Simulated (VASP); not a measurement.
Set up this calculation in VASP 6.6.1, as the native input.

| Quantity | Value |
| --- | --- |
| Task | single point |
| Functional | PBE |
| Potentials or basis | VASP PAW PBE potentials, release 64 (Ra_sv, S) |
| Cutoff | 520 eV |
| k mesh | 6 × 6 × 4 |
| Occupations | gaussian, width 0.05 eV |
| Spin | no spin polarisation |
| Dipole correction | no |
| Further INCAR settings | ALGO = Normal; EDIFF = 1e-06; NBANDS = 15 |

The structure of RaS lies in POSCAR:

```
RaS
1.0
    4.7110767075      0.0000000000      0.0000000000
   -2.3555383537      4.0799121079      0.0000000000
    0.0000000000      0.0000000000      4.5977774604
Ra S
1 1
Direct
    0.0000000000      0.0000000000      0.0000000000
    0.6666666667      0.3333333333      0.5000000000
```

One way to write it, as run:

INCAR

```
SYSTEM = RaS
ALGO = Normal
EDIFF = 1E-6
ENCUT = 520
GGA = PE
ISIF = 2
ISMEAR = 0
LASPH = .True.
LCHARG = .False.
LREAL = .False.
LWAVE = .False.
NBANDS = 15
NELM = 100
PREC = Accurate
SIGMA = 0.05
```

KPOINTS

```
k-points
0
Gamma
  6 6 4
  0 0 0
```

Potentials or basis: VASP PAW PBE potentials, release 64 (Ra_sv, S).

Launch:

```sh
$ cat potpaw_PBE.64/Ra_sv/POTCAR potpaw_PBE.64/S/POTCAR > POTCAR
$ mpirun -np 1 vasp_std > vasp.out
```

Results of the run:

```
Pressure               : -5.1 GPa
Band gap on the k mesh : 1.54 eV
```

Caveat: the stress differs along the axes, from -9 to -3 GPa; spin-orbit coupling is left out, which moves the levels of the heavy elements.

Run time: 19 s on 1 thread of AMD EPYC 9R45 96-Core Processor (Zen 5), on a shared host, peak memory 0.19 GiB.
